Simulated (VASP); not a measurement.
Write the native input for VASP 6.6.1 that does the following.

* Task: single point
* Functional: PBE
* Dispersion: D3(BJ)
* Potentials or basis: VASP PAW PBE potentials, release 64 (Ga_d, P)
* Cutoff: 400 eV
* k mesh: 9 × 9 × 1
* Occupations: gaussian, width 0.02 eV
* Spin: no spin polarisation
* Dipole correction: yes
* Further INCAR settings: ALGO = Normal; EDIFF = 1e-06; NBANDS = 16; NELMDL = -8

The structure of GaP lies in POSCAR:

```
GaP
1.0
    3.8870000000      0.0000000000      0.0000000000
   -1.9435000000      3.3662407445      0.0000000000
    0.0000000000      0.0000000000     28.0000000000
Ga P
1 1
Direct
    0.3333333333      0.6666666667      0.5076607143
    0.6666666667      0.3333333333      0.4923392857
```

These files were run (other wordings do the same):

INCAR

```
PREC = Accurate ; ENCUT = 400
EDIFF = 1E-6 ; ISMEAR = 0
SIGMA = 0.02 ; LREAL = False
LASPH = True ; NELM = 120
ALGO = Normal ; ISIF = 2
LWAVE = False ; LCHARG = False
LDIPOL = True ; IDIPOL = 3
DIPOL = 0.5 0.5 0.500 ; GGA = PE
IVDW = 12 ; NBANDS = 16
GGA_COMPAT = False ; NELMDL = -8
```

KPOINTS

```
regular mesh
0
Gamma
  9 9 1
```

Potentials or basis: VASP PAW PBE potentials, release 64 (Ga_d, P).

Command:

```sh
$ cat potpaw_PBE.64/Ga_d/POTCAR potpaw_PBE.64/P/POTCAR > POTCAR
$ mpirun -np 1 vasp_std > vasp.out
```

Results of the run:

* Largest force: 0.056 eV/Å
* Band gap on the k mesh: 1.78 eV (least direct gap 2.15 eV)
* Dispersion energy per atom: -0.129 eV

It took 3.3 min on 1 thread of Intel(R) Xeon(R) Processor (Emerald Rapids), on a shared host, peak memory 0.39 GiB.
